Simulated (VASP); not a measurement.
# TiSi4Ni3 (R3) in VASP: a series of runs

Runs on TiSi4Ni3. Level: PBE. Tasks: single point, relaxation of cell and atoms.

Everything below comes from runs of VASP 6.6.1. Logs are shortened: lines on timing, memory, paths and dates and some standing lists are left out, and cuts for length are marked.

## 1. The cell of the first run

Symmetry: R3, No. 146, trigonal system. The conventional cell has a = 6.405 Å, b = 6.405 Å, c = 8.492 Å, α = 90.00°, β = 90.00°, γ = 120.00°. Ti (site symmetry 3) has 7 Si at 2.46 to 2.60 Å and 6 Ni at 2.87 Å within 3.2 Å. Si (site symmetry 1) has 5 Ni at 2.34 to 2.59 Å and 2 Ti at 2.46 to 2.60 Å and 6 Si at 2.65 to 3.05 Å within 3.1 Å. Within 3.2 Å of Si (site symmetry 3) lie 6 Ni at 2.42 to 2.59 Å and 1 Ti at 2.52 Å and 6 Si at 2.86 to 2.96 Å. Ni (site symmetry 1) has 7 Si at 2.34 to 2.59 Å and 4 Ni at 2.67 to 3.02 Å and 2 Ti at 2.87 Å within 3.1 Å.

## 2. Single point, PBE

INCAR reads:

```
PREC = Accurate
ENCUT = 520
EDIFF = 1E-6
ISMEAR = 0
SIGMA = 0.1
LREAL = F
LASPH = T
NELM = 60
ALGO = Normal
ISIF = 2
LWAVE = F
LCHARG = F
GGA = PE
NBANDS = 39
```

KPOINTS reads:

```
Automatic mesh
0
Gamma
  6 6 6
```

POSCAR reads:

```
TiSi4Ni3
1.0
    3.2025743306      1.8490071519      2.8306433128
   -3.2025743306      1.8490071519      2.8306433128
    0.0000000000     -3.6980143037      2.8306433128
Ti Si Ni
1 4 3
Direct
    0.3618733770      0.3618733770      0.3618733770
    0.3318030530      0.8585500708      0.1522100423
    0.1522100423      0.3318030530      0.8585500708
    0.8585500708      0.1522100423      0.3318030530
    0.6588931538      0.6588931538      0.6588931538
    0.6498211114      0.1289303366      0.8579094682
    0.8579094682      0.6498211114      0.1289303366
    0.1289303366      0.8579094682      0.6498211114
```

Potentials or basis: VASP PAW PBE potentials, release 64 (Ti_sv, Si, Ni).

Started as:

```
> cat potpaw_PBE.64/Ti_sv/POTCAR potpaw_PBE.64/Si/POTCAR potpaw_PBE.64/Ni/POTCAR > POTCAR
> mpirun -np 1 vasp_std > vasp.out
```

OUTCAR:

```text
PREC = Accurate
   ENCUT = 520
   EDIFF = 1E-6
   ISMEAR = 0
   LREAL = F
   LASPH = T
   NELM = 60
   ISIF = 2
   GGA = PE

 ion  position               nearest neighbor table
   1  0.362  0.362  0.362-   3 2.46   4 2.46   2 2.46   5 2.52   3 2.60   2 2.60   4 2.60   6 2.87
                             8 2.87   7 2.87   6 2.87   7 2.87   8 2.87
   2  0.332  0.859  0.152-   6 2.34   8 2.45   1 2.46   7 2.47   8 2.57   7 2.59   1 2.60   3 2.65
                             4 2.65   5 2.86   5 2.96   3 3.05   4 3.05
   3  0.152  0.332  0.859-   7 2.34   6 2.45   1 2.46   8 2.47   6 2.57   8 2.59   1 2.60   4 2.65
                             2 2.65   5 2.86   5 2.96   4 3.05   2 3.05
   4  0.859  0.152  0.332-   8 2.34   7 2.45   1 2.46   6 2.47   7 2.57   6 2.59   1 2.60   3 2.65
                             2 2.65   5 2.86   5 2.96   3 3.05   2 3.05
   5  0.659  0.659  0.659-   7 2.42   6 2.42   8 2.42   1 2.52   7 2.59   8 2.59   6 2.59   2 2.86
                             3 2.86   4 2.86   2 2.96   4 2.96   3 2.96
   6  0.650  0.129  0.858-   2 2.34   5 2.42   3 2.45   4 2.47   3 2.57   4 2.59   5 2.59   7 2.67
                             8 2.67   1 2.87   1 2.87   7 3.02   8 3.02
   7  0.858  0.650  0.129-   3 2.34   5 2.42   4 2.45   2 2.47   4 2.57   2 2.59   5 2.59   8 2.67
                             6 2.67   1 2.87   1 2.87   8 3.02   6 3.02
   8  0.129  0.858  0.650-   4 2.34   5 2.42   2 2.45   3 2.47   2 2.57   3 2.59   5 2.59   7 2.67
                             6 2.67   1 2.87   1 2.87   7 3.02   6 3.02

  LATTYP: Found a trigonal (rhomboedric) cell.
 ALAT       =     4.6570217259
 COS(alpha) =     0.0541725711

  Lattice vectors:

 A1 = (   3.2025743306,   1.8490071519,   2.8306433128)
 A2 = (  -3.2025743306,   1.8490071519,   2.8306433128)
 A3 = (   0.0000000000,  -3.6980143037,   2.8306433128)

Analysis of symmetry for initial positions (statically):
=====================================================================
 Subroutine PRICEL returns:
 Original cell was already a primitive cell.

 Routine SETGRP: Setting up the symmetry group for a
 trigonal (rhombohedral) supercell.

 Subroutine GETGRP returns: Found  3 space group operations
 (whereof  3 operations were pure point group operations)
 out of a pool of 12 trial point group operations.

The static configuration has the point symmetry C_3 .

Analysis of symmetry for dynamics (positions and initial velocities):
=====================================================================
 Subroutine PRICEL returns:
 Original cell was already a primitive cell.

 Routine SETGRP: Setting up the symmetry group for a
 trigonal (rhombohedral) supercell.

 Subroutine GETGRP returns: Found  3 space group operations
 (whereof  3 operations were pure point group operations)
 out of a pool of 12 trial point group operations.

The dynamic configuration has the point symmetry C_3 .

 Subroutine INISYM returns: Found  3 space group operations
 (whereof  3 operations are pure point group operations),
 and found     1 'primitive' translations

----------------------------------------------------------------------------------------

                                     Primitive cell

  volume of cell :     100.5713

  direct lattice vectors                    reciprocal lattice vectors
     3.202574331  1.849007152  2.830643313     0.156124401  0.090138465  0.117758861
    -3.202574331  1.849007152  2.830643313    -0.156124401  0.090138465  0.117758861
     0.000000000 -3.698014304  2.830643313     0.000000000 -0.180276930  0.117758861

  length of vectors
     4.657021726  4.657021726  4.657021726     0.215329796  0.215329796  0.215329796

  position of ions in fractional coordinates (direct lattice)
     0.361873377  0.361873377  0.361873377
     0.331803053  0.858550071  0.152210042
     0.152210042  0.331803053  0.858550071
     0.858550071  0.152210042  0.331803053
     0.658893154  0.658893154  0.658893154
     0.649821111  0.128930337  0.857909468
     0.857909468  0.649821111  0.128930337
     0.128930337  0.857909468  0.649821111

  ion indices of the primitive-cell ions
   primitive index   ion index
                 1           1
                 2           2
                 3           3
                 4           4
                 5           5
                 6           6
                 7           7
                 8           8

----------------------------------------------------------------------------------------

 KPOINTS: Automatic mesh

Automatic generation of k-mesh.
 Grid dimensions read from file:
 generate k-points for:    6    6    6

 Generating k-lattice:

  Cartesian coordinates                     Fractional coordinates (reciprocal lattice)
     0.026020734  0.015023078  0.019626477     0.166666667 -0.000000000  0.000000000
    -0.026020734  0.015023078  0.019626477    -0.000000000  0.166666667  0.000000000
     0.000000000 -0.030046155  0.019626477     0.000000000  0.000000000  0.166666667

  Length of vectors
     0.035888299  0.035888299  0.035888299

  Shift w.r.t. Gamma in fractional coordinates (k-lattice)
     0.000000000  0.000000000  0.000000000

 Subroutine IBZKPT returns following result:
 ===========================================

 Found     40 irreducible k-points:

 Following reciprocal coordinates:
            Coordinates               Weight
  0.000000  0.000000  0.000000      1.000000
  0.166667  0.000000 -0.000000      6.000000
  0.333333  0.000000 -0.000000      6.000000
  0.500000 -0.000000 -0.000000      3.000000
  0.166667  0.166667 -0.000000      6.000000
  0.333333  0.166667 -0.000000      6.000000
[... 16 lines left out ...]
  0.333333  0.333333  0.166667      6.000000
  0.500000  0.333333  0.166667      6.000000
 [... further k-points ...]
   k-points           NKPTS =     40   k-points in BZ     NKDIM =     40   number of bands    NBANDS=     39
   number of dos      NEDOS =    301   number of ions     NIONS =      8
   total plane-waves  NPLWV =  46656
   dimension x,y,z NGX =    36 NGY =   36 NGZ =   36
   dimension x,y,z NGXF=    72 NGYF=   72 NGZF=   72
   ions per type =               1   4   3
   NGX,Y,Z   is equivalent  to a cutoff of  12.85, 12.85, 12.85 a.u.
   NGXF,Y,Z  is equivalent  to a cutoff of  25.70, 25.70, 25.70 a.u.
 SYSTEM =  unknown system
   PREC   = accura    normal or accurate (medium, high low for compatibility)
   ISTART =      0    job   : 0-new  1-cont  2-samecut
   ICHARG =      2    charge: 1-file 2-atom 10-const
   ISPIN  =      1    spin polarized calculation?
   LNONCOLLINEAR =      F non collinear calculations
   LSORBIT =      F    spin-orbit coupling
   LASPH  =      T    aspherical Exc in radial PAW
   ENCUT  =  520.0 eV  38.22 Ry    6.18 a.u.   8.66  8.66  8.66*2*pi/ulx,y,z
   NELM   =     60;   NELMIN=  2; NELMDL= -5     # of ELM steps
   EDIFF  = 0.1E-05   stopping-criterion for ELM
   LREAL  =      F    real-space projection
   EDIFFG = 0.1E-04   stopping-criterion for IOM
   NSW    =      0    number of steps for IOM
   IBRION =     -1    ionic relax: 0-MD 1-quasi-New 2-CG
   NFREE  =      0    steps in history (QN), initial steepest desc. (CG)
   ISIF   =      2    stress and relaxation
   ISYM   =      2    0-nonsym 1-usesym 2-fastsym
   POTIM  = 0.5000    time-step for ionic-motion
   TEBEG  =    0.0;   TEEND  =   0.0 temperature during run
   PSTRESS=    0.0 pullay stress
   NELECT =      58.0000    total number of electrons
   NUPDOWN=      -1.0000    fix difference up-down
   EMIN   =  10.00;   EMAX   =-10.00  energy-range for DOS
   EFERMI =   0.00;   METHOD = LEGACY
   ISMEAR =     0;   SIGMA  =   0.10  broadening in eV -4-tet -1-fermi 0-gaus
   EFERMI_NEDOS =   21; number of points for ismear=-14 and -15
   IALGO  =     38    algorithm
   IMIX   =      4    mixing-type and parameters
     AMIX     =   0.40;   BMIX     =  1.00
     AMIX_MAG =   1.60;   BMIX_MAG =  1.00
  volume/ion in A,a.u.               =      12.57        84.84
  Fermi-wavevector in a.u.,A,eV,Ry     =   1.362676  2.575085 25.264484  1.856887
  Thomas-Fermi vector in A             =   2.489145
   LORBIT       =      0    0 simple, 1 ext, 2 COOP (PROOUT), +10 PAW based schemes
   GGA     = PE    functional components
   LHFCALC =     F    Hartree Fock is set to
   AEXX    =    0.0000 exact exchange contribution
   IVDW    =     0    specifies the selected vdW correction
   LEPSILON=     F    determine dielectric tensor
   LRPA    =     F    only Hartree local field effects (RPA)
 non-spin polarized calculation
 Gauss-broadening in eV      SIGMA  =   0.10
  energy-cutoff  :      520.00
  volume of cell :      100.57
 maximum number of plane-waves:      2729
 NGX is ok and might be reduce to    36

 number of electron      58.0000007 magnetization

 Free energy of the ion-electron system (eV)
  ---------------------------------------------------
  ext. energy  EPLUGINS =         0.00000000
  ---------------------------------------------------
  free energy    TOTEN  =       -49.04553512 eV

  energy without entropy =      -49.02672579  energy(sigma->0) =      -49.03613046

 E-fermi :  10.4939     XC(G=0): -12.1729

 val. band max:       10.4664336187   @ k =   0.3333  -0.1667  -0.3333
 cond. band min:      10.5028177757   @ k =  -0.3333   0.3333   0.1667
 fundamental gap:      0.0363841570
 Fermi energy:        10.4939419797

 k-point     1 :       0.0000    0.0000    0.0000
  band No.  band energies     occupation
      1     -45.7003      2.00000
      2     -22.0632      2.00000
      3     -22.0632      2.00000
      4     -22.0351      2.00000
      5      -2.2858      2.00000
      6       2.4478      2.00000
[... 31 lines left out ...]
     38      14.9880      0.00000
     39      14.9914      0.00000

 k-point     2 :       0.1667    0.0000   -0.0000
  band No.  band energies     occupation
      1     -45.7003      2.00000
      2     -22.0639      2.00000
      3     -22.0631      2.00000
      4     -22.0355      2.00000
      5      -2.1009      2.00000
      6       1.6487      2.00000
[... 31 lines left out ...]
     38      14.5121      0.00000
     39      14.9351      0.00000

 k-point     3 :       0.3333    0.0000   -0.0000
  band No.  band energies     occupation
      1     -45.7002      2.00000
      2     -22.0654      2.00000
      3     -22.0629      2.00000
      4     -22.0361      2.00000
      5      -1.5648      2.00000
      6       0.4892      2.00000
[... 31 lines left out ...]
     38      14.4992      0.00000
     39      15.0557      0.00000

 k-point     4 :       0.5000   -0.0000   -0.0000
  band No.  band energies     occupation
      1     -45.7002      2.00000
      2     -22.0662      2.00000
      3     -22.0627      2.00000
      4     -22.0364      2.00000
      5      -0.9172      2.00000
      6      -0.3970      2.00000
[... 31 lines left out ...]
     38      14.6632      0.00000
     39      15.0995      0.00000
[... 754 lines left out ...]
     38      14.6673      0.00000
     39      14.8939      0.00000

 k-point    23 :       0.3333    0.3333    0.1667
  band No.  band energies     occupation
      1     -45.7001      2.00000
      2     -22.0660      2.00000
      3     -22.0644      2.00000
      4     -22.0377      2.00000
      5      -0.8801      2.00000
      6       1.1541      2.00000
[... 31 lines left out ...]
     38      14.8876      0.00000
     39      15.3076      0.00000

 k-point    24 :       0.5000    0.3333    0.1667
  band No.  band energies     occupation
      1     -45.7001      2.00000
      2     -22.0666      2.00000
      3     -22.0645      2.00000
      4     -22.0380      2.00000
      5      -0.2827      2.00000
      6       0.4224      2.00000
[... 31 lines left out ...]
     38      15.2444      0.00000
     39      15.6589      0.00000

 [... further k-points ...]

------------------------ aborting loop because EDIFF is reached ----------------------------------------

  FORCE on cell =-STRESS in cart. coord.  units (eV):
  Direction    XX          YY          ZZ          XY          YZ          ZX
  --------------------------------------------------------------------------------------
  -------------------------------------------------------------------------------------
  Total        0.0502232      0.0502232      0.0065240      0.0000001      0.0000000      0.0000000
  in kB        0.8000929      0.8000929      0.1039318      0.0000014      0.0000000      0.0000000
  external PRESSURE =       0.5680392 kB  Pullay stress =       0.0000000 kB

 VOLUME and BASIS-vectors are now :
 -----------------------------------------------------------------------------
  energy-cutoff  :      520.00
  volume of cell :      100.57
      direct lattice vectors                 reciprocal lattice vectors
     3.202574331  1.849007152  2.830643313     0.156124401  0.090138465  0.117758861
    -3.202574331  1.849007152  2.830643313    -0.156124401  0.090138465  0.117758861
     0.000000000 -3.698014304  2.830643313     0.000000000 -0.180276930  0.117758861

 POSITION                                       TOTAL-FORCE (eV/Angst)
 -----------------------------------------------------------------------------------
      0.00000      0.00000      3.07300        -0.000000     -0.000000     -0.016518
     -1.68695      1.63810      3.80032         0.002544     -0.007847     -0.007789
     -0.57516     -2.27999      3.80032         0.005524      0.006127     -0.007789
      2.26211      0.64189      3.80032        -0.008068      0.001721     -0.007789
      0.00000      0.00000      5.59527        -0.000000     -0.000000     -0.029394
      1.66819     -1.73264      4.63280         0.001225      0.005143      0.023093
      0.66642      2.31102      4.63280        -0.005066     -0.001511      0.023093
     -2.33461     -0.57837      4.63280         0.003841     -0.003632      0.023093
 -----------------------------------------------------------------------------------
    total drift:                                0.000000     -0.000000      0.000183

  FREE ENERGIE OF THE ION-ELECTRON SYSTEM (eV)
  ---------------------------------------------------
  free  energy   TOTEN  =       -49.0455351192 eV

  energy  without entropy=      -49.0267257910  energy(sigma->0) =      -49.03613046
```

It took 2.8 min on 1 thread of AMD EPYC 7R43 (Zen 3), shared host; peak memory 0.25 GiB.

What came out:

```
Free energy            : -49.0455 eV
Pressure               : 0.1 GPa
Largest force          : 0.029 eV/Å
Band gap on the k mesh : zero (bands 29 and 30 overlap by 0.46 eV)
```

Forces on the atoms (eV/Å):
```
Ti   0.000  0.000 -0.017
Si   0.003 -0.008 -0.008
Si   0.006  0.006 -0.008
Si  -0.008  0.002 -0.008
Si   0.000  0.000 -0.029
Ni   0.001  0.005  0.023
Ni  -0.005 -0.002  0.023
Ni   0.004 -0.004  0.023
```

Spin polarisation is off, so any magnetic state and its effect on volume and gap are missing.

(Part 1 of 2 ends here.)

The gap in the log of VASP goes by the Fermi energy; the results here count the filled bands.